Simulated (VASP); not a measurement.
# Sr (Fd-3m) in VASP: notebook

The runs below take Sr through single point, with PBE, LDA.

Program: VASP 6.6.1. These are calculated values, not measurements. Logs are shortened: lines on timing, memory, paths and dates and some standing lists are left out, and cuts for length are marked.

## (1) The cell of the first run

Symmetry: Fd-3m, No. 227, cubic system. The conventional cell has a = 9.618 Å, b = 9.618 Å, c = 9.618 Å, α = 90.00°, β = 90.00°, γ = 90.00°. Sr (site symmetry -43m) has 4 Sr at 4.16 Å within 5.5 Å.

This isn't the form of Sr at room conditions, which is fcc.

## (2) Single point, PBE

INCAR

```
ALGO = Normal ; EDIFF = 1E-7
ENCUT = 520 ; GGA = PE
ISIF = 2 ; ISMEAR = -1
LASPH = True ; LCHARG = False
LREAL = False ; LWAVE = False
NBANDS = 17 ; NELM = 100
PREC = Accurate ; SIGMA = 0.08
```

KPOINTS

```
k-points
0
Gamma
  11 11 11
```

POSCAR

```
Sr
1.0
    0.0000000000      4.8091228212      4.8091228212
    4.8091228212      0.0000000000      4.8091228212
    4.8091228212      4.8091228212      0.0000000000
Sr
2
Direct
    0.0000000000      0.0000000000      0.0000000000
    0.2500000000      0.2500000000      0.2500000000
```

Potentials or basis: VASP PAW PBE potentials, release 64 (Sr_sv).

Started as:

```
> cat potpaw_PBE.64/Sr_sv/POTCAR > POTCAR
> mpirun -np 1 vasp_std > vasp.out
```

OUTCAR:

```text
EDIFF = 1E-7
   ENCUT = 520
   GGA = PE
   ISIF = 2
   ISMEAR = -1
   LASPH = True
   LREAL = False
   NELM = 100
   PREC = Accurate

 ion  position               nearest neighbor table
   1  0.000  0.000  0.000-   2 4.16   2 4.16   2 4.16   2 4.16
   2  0.250  0.250  0.250-   1 4.16   1 4.16   1 4.16   1 4.16

  LATTYP: Found a face centered cubic cell.
 ALAT       =     9.6182456424

  Lattice vectors:

 A1 = (   0.0000000000,   4.8091228212,   4.8091228212)
 A2 = (   4.8091228212,   0.0000000000,   4.8091228212)
 A3 = (   4.8091228212,   4.8091228212,   0.0000000000)

Analysis of symmetry for initial positions (statically):
=====================================================================
 Subroutine PRICEL returns:
 Original cell was already a primitive cell.

 Routine SETGRP: Setting up the symmetry group for a
 face centered cubic supercell.

 Subroutine GETGRP returns: Found 48 space group operations
 (whereof 24 operations were pure point group operations)
 out of a pool of 48 trial point group operations.

The static configuration has the point symmetry T_d .
 The point group associated with its full space group is O_h .

Analysis of symmetry for dynamics (positions and initial velocities):
=====================================================================
 Subroutine PRICEL returns:
 Original cell was already a primitive cell.

 Routine SETGRP: Setting up the symmetry group for a
 face centered cubic supercell.

 Subroutine GETGRP returns: Found 48 space group operations
 (whereof 24 operations were pure point group operations)
 out of a pool of 48 trial point group operations.

The dynamic configuration has the point symmetry T_d .
 The point group associated with its full space group is O_h .

 Subroutine INISYM returns: Found 48 space group operations
 (whereof 24 operations are pure point group operations),
 and found     1 'primitive' translations

----------------------------------------------------------------------------------------

                                     Primitive cell

  volume of cell :     222.4475

  direct lattice vectors                    reciprocal lattice vectors
     0.000000000  4.809122821  4.809122821    -0.103969064  0.103969064  0.103969064
     4.809122821  0.000000000  4.809122821     0.103969064 -0.103969064  0.103969064
     4.809122821  4.809122821  0.000000000     0.103969064  0.103969064 -0.103969064

  length of vectors
     6.801126717  6.801126717  6.801126717     0.180079702  0.180079702  0.180079702

  position of ions in fractional coordinates (direct lattice)
     0.000000000  0.000000000  0.000000000
     0.250000000  0.250000000  0.250000000

  ion indices of the primitive-cell ions
   primitive index   ion index
                 1           1
                 2           2

----------------------------------------------------------------------------------------

 KPOINTS: k-points

Automatic generation of k-mesh.
 Grid dimensions read from file:
 generate k-points for:   11   11   11

 Generating k-lattice:

  Cartesian coordinates                     Fractional coordinates (reciprocal lattice)
    -0.009451733  0.009451733  0.009451733     0.090909091  0.000000000  0.000000000
     0.009451733 -0.009451733  0.009451733     0.000000000  0.090909091  0.000000000
     0.009451733  0.009451733 -0.009451733     0.000000000  0.000000000  0.090909091

  Length of vectors
     0.016370882  0.016370882  0.016370882

  Shift w.r.t. Gamma in fractional coordinates (k-lattice)
     0.000000000  0.000000000  0.000000000

 Subroutine IBZKPT returns following result:
 ===========================================

 Found     56 irreducible k-points:

 Following reciprocal coordinates:
            Coordinates               Weight
  0.000000  0.000000  0.000000      1.000000
  0.090909  0.000000  0.000000      8.000000
  0.181818  0.000000  0.000000      8.000000
  0.272727  0.000000  0.000000      8.000000
  0.363636  0.000000  0.000000      8.000000
  0.454545  0.000000  0.000000      8.000000
[... 16 lines left out ...]
 -0.272727  0.181818  0.000000     24.000000
 -0.181818  0.181818  0.000000     12.000000
 [... further k-points ...]
   k-points           NKPTS =     56   k-points in BZ     NKDIM =     56   number of bands    NBANDS=     17
   number of dos      NEDOS =    301   number of ions     NIONS =      2
   total plane-waves  NPLWV = 157464
   dimension x,y,z NGX =    54 NGY =   54 NGZ =   54
   dimension x,y,z NGXF=   108 NGYF=  108 NGZF=  108
   ions per type =               2
   NGX,Y,Z   is equivalent  to a cutoff of  13.20, 13.20, 13.20 a.u.
   NGXF,Y,Z  is equivalent  to a cutoff of  26.40, 26.40, 26.40 a.u.
 SYSTEM =  unknown system
   PREC   = accura    normal or accurate (medium, high low for compatibility)
   ISTART =      0    job   : 0-new  1-cont  2-samecut
   ICHARG =      2    charge: 1-file 2-atom 10-const
   ISPIN  =      1    spin polarized calculation?
   LNONCOLLINEAR =      F non collinear calculations
   LSORBIT =      F    spin-orbit coupling
   LASPH  =      T    aspherical Exc in radial PAW
   ENCUT  =  520.0 eV  38.22 Ry    6.18 a.u.  12.65 12.65 12.65*2*pi/ulx,y,z
   NELM   =    100;   NELMIN=  2; NELMDL= -5     # of ELM steps
   EDIFF  = 0.1E-06   stopping-criterion for ELM
   LREAL  =      F    real-space projection
   EDIFFG = 0.1E-05   stopping-criterion for IOM
   NSW    =      0    number of steps for IOM
   IBRION =     -1    ionic relax: 0-MD 1-quasi-New 2-CG
   NFREE  =      0    steps in history (QN), initial steepest desc. (CG)
   ISIF   =      2    stress and relaxation
   ISYM   =      2    0-nonsym 1-usesym 2-fastsym
   POTIM  = 0.5000    time-step for ionic-motion
   TEBEG  =    0.0;   TEEND  =   0.0 temperature during run
   PSTRESS=    0.0 pullay stress
   NELECT =      20.0000    total number of electrons
   NUPDOWN=      -1.0000    fix difference up-down
   EMIN   =  10.00;   EMAX   =-10.00  energy-range for DOS
   EFERMI =   0.00;   METHOD = LEGACY
   ISMEAR =    -1;   SIGMA  =   0.08  broadening in eV -4-tet -1-fermi 0-gaus
   EFERMI_NEDOS =   21; number of points for ismear=-14 and -15
   IALGO  =     38    algorithm
   IMIX   =      4    mixing-type and parameters
     AMIX     =   0.40;   BMIX     =  1.00
     AMIX_MAG =   1.60;   BMIX_MAG =  1.00
  volume/ion in A,a.u.               =     111.22       750.58
  Fermi-wavevector in a.u.,A,eV,Ry     =   0.733402  1.385929  7.318288  0.537879
  Thomas-Fermi vector in A             =   1.826102
   LORBIT       =      0    0 simple, 1 ext, 2 COOP (PROOUT), +10 PAW based schemes
   GGA     = PE    functional components
   LHFCALC =     F    Hartree Fock is set to
   AEXX    =    0.0000 exact exchange contribution
   IVDW    =     0    specifies the selected vdW correction
   LEPSILON=     F    determine dielectric tensor
   LRPA    =     F    only Hartree local field effects (RPA)
 non-spin polarized calculation
  energy-cutoff  :      520.00
  volume of cell :      222.45
 maximum number of plane-waves:      6014
 NGX is ok and might be reduce to    54
   NGX = 25   NGY = 25   NGZ = 25

 number of electron      20.0000000 magnetization

 Free energy of the ion-electron system (eV)
  ---------------------------------------------------
  ext. energy  EPLUGINS =         0.00000000
  ---------------------------------------------------
  free energy    TOTEN  =        -1.39967459 eV

  energy without entropy =       -1.32731113  energy(sigma->0) =       -1.36349286

 E-fermi :  -0.3104     XC(G=0):  -5.2932

 val. band max:       -0.3204910797   @ k =   0.3636   0.2727   0.0909
 cond. band min:      -0.3060594889   @ k =  -0.3636   0.2727   0.0000
 fundamental gap:      0.0144315908
 Fermi energy:        -0.3104220361

 k-point     1 :       0.0000    0.0000    0.0000
  band No.  band energies     occupation
      1     -37.9698      2.00000
      2     -37.9574      2.00000
      3     -19.9452      2.00000
      4     -19.9452      2.00000
      5     -19.9452      2.00000
      6     -19.8784      2.00000
[... 9 lines left out ...]
     16       1.0623      0.00000
     17       1.0623      0.00000

 k-point     2 :       0.0909    0.0000    0.0000
  band No.  band energies     occupation
      1     -37.9696      2.00000
      2     -37.9576      2.00000
      3     -19.9457      2.00000
      4     -19.9457      2.00000
      5     -19.9449      2.00000
      6     -19.8788      2.00000
[... 9 lines left out ...]
     16       1.0677      0.00000
     17       1.0677      0.00000

 k-point     3 :       0.1818    0.0000    0.0000
  band No.  band energies     occupation
      1     -37.9691      2.00000
      2     -37.9581      2.00000
      3     -19.9470      2.00000
      4     -19.9470      2.00000
      5     -19.9440      2.00000
      6     -19.8799      2.00000
[... 9 lines left out ...]
     16       1.0954      0.00000
     17       1.0954      0.00000

 k-point     4 :       0.2727    0.0000    0.0000
  band No.  band energies     occupation
      1     -37.9683      2.00000
      2     -37.9589      2.00000
      3     -19.9487      2.00000
      4     -19.9487      2.00000
      5     -19.9428      2.00000
      6     -19.8813      2.00000
[... 9 lines left out ...]
     16       1.1673      0.00000
     17       1.1673      0.00000
[... 343 lines left out ...]
      1     -37.9664      2.00000
      2     -37.9609      2.00000
      3     -19.9556      2.00000
      4     -19.9519      2.00000
      5     -19.9332      2.00000
      6     -19.8910      2.00000
[... 9 lines left out ...]
     16       1.2961      0.00000
     17       1.5646      0.00000

 k-point    23 :      -0.2727    0.1818    0.0000
  band No.  band energies     occupation
      1     -37.9671      2.00000
      2     -37.9601      2.00000
      3     -19.9544      2.00000
      4     -19.9503      2.00000
      5     -19.9359      2.00000
      6     -19.8883      2.00000
[... 9 lines left out ...]
     16       1.1986      0.00000
     17       1.4393      0.00000

 k-point    24 :      -0.1818    0.1818    0.0000
  band No.  band energies     occupation
      1     -37.9680      2.00000
      2     -37.9592      2.00000
      3     -19.9522      2.00000
      4     -19.9487      2.00000
      5     -19.9391      2.00000
      6     -19.8849      2.00000
[... 9 lines left out ...]
     16       1.1366      0.00000
     17       1.2652      0.00000

 [... further k-points ...]

------------------------ aborting loop because EDIFF is reached ----------------------------------------

  FORCE on cell =-STRESS in cart. coord.  units (eV):
  Direction    XX          YY          ZZ          XY          YZ          ZX
  --------------------------------------------------------------------------------------
  -------------------------------------------------------------------------------------
  Total        0.0096234      0.0096234      0.0096234      0.0000000      0.0000000     -0.0000000
  in kB        0.0693126      0.0693126      0.0693126      0.0000000      0.0000000     -0.0000000
  external PRESSURE =       0.0693126 kB  Pullay stress =       0.0000000 kB

 VOLUME and BASIS-vectors are now :
 -----------------------------------------------------------------------------
  energy-cutoff  :      520.00
  volume of cell :      222.45
      direct lattice vectors                 reciprocal lattice vectors
     0.000000000  4.809122821  4.809122821    -0.103969064  0.103969064  0.103969064
     4.809122821  0.000000000  4.809122821     0.103969064 -0.103969064  0.103969064
     4.809122821  4.809122821  0.000000000     0.103969064  0.103969064 -0.103969064

 POSITION                                       TOTAL-FORCE (eV/Angst)
 -----------------------------------------------------------------------------------
      0.00000      0.00000      0.00000        -0.000000     -0.000000     -0.000000
      2.40456      2.40456      2.40456         0.000000      0.000000      0.000000
 -----------------------------------------------------------------------------------
    total drift:                                0.000000      0.000000     -0.000000

  FREE ENERGIE OF THE ION-ELECTRON SYSTEM (eV)
  ---------------------------------------------------
  free  energy   TOTEN  =        -1.3996745878 eV

  energy  without entropy=       -1.3273111267  energy(sigma->0) =       -1.36349286
```

Wall time 2.1 min (1 thread of Intel Xeon 6975P-C (Granite Rapids), shared host); peak memory 0.49 GiB.

What came out:

```
Free energy            : -1.3997 eV
Pressure               : 0.0 GPa
Band gap on the k mesh : zero (bands 10 and 11 overlap by 0.72 eV)
```

## (3) Single point, LDA (115.67 Å³/atom)

This run uses another cell than the first one, of 115.67 Å³/atom.

INCAR

```
SYSTEM = Sr
ALGO     = Normal         ! electronic algorithm
EDIFF    = 1E-6           ! SCF threshold, eV
ENCUT    = 520            ! plane-wave cutoff, eV
ISIF     = 2              ! what is computed and relaxed
ISMEAR   = -1             ! smearing method
LASPH    = .TRUE.         ! aspherical terms in the spheres
LCHARG   = .FALSE.        ! write CHGCAR
LREAL    = .FALSE.        ! projectors in reciprocal space
LWAVE    = .FALSE.        ! write WAVECAR
NBANDS   = 17             ! bands
NELM     = 100            ! most SCF steps
PREC     = Accurate       ! precision mode
SIGMA    = 0.08           ! smearing width, eV
```

KPOINTS

```
k-points
0
G
  11 11 11
  0 0 0
```

POSCAR

```
Sr
1.0
    0.0000000000      4.8724080104      4.8724080104
    4.8724080104      0.0000000000      4.8724080104
    4.8724080104      4.8724080104      0.0000000000
Sr
2
Direct
    0.0000000000      0.0000000000      0.0000000000
    0.2500000000      0.2500000000      0.2500000000
```

Potentials or basis: VASP PAW LDA potentials, release 64 (Sr_sv).

Started as:

```
> cat potpaw_LDA.64/Sr_sv/POTCAR > POTCAR
> mpirun -np 1 vasp_std > vasp.out
```

It took 1.8 min on 1 thread of Intel Xeon 6975P-C (Granite Rapids), shared host; peak memory 0.41 GiB.

Results (log left out):

```yaml
Free_energy: -1.6449 eV
Pressure: -0.4 GPa
Band_gap_on_the_k_mesh: zero (bands 10 and 11 overlap by 0.64 eV)
```

Levels at points of the mesh, in eV from the Fermi level:
| k point | band 6 | band 7 | band 8 | band 9 | band 10 | band 11 | band 12 | band 13 | band 14 | band 15 |
| --- | --- | --- | --- | --- | --- | --- | --- | --- | --- | --- |
| (0.00, 0.00, 0.00) | -19.53 | -19.53 | -19.53 | -2.65 | 0.60 | 0.60 | 0.60 | 0.82 | 0.82 | 1.30 |
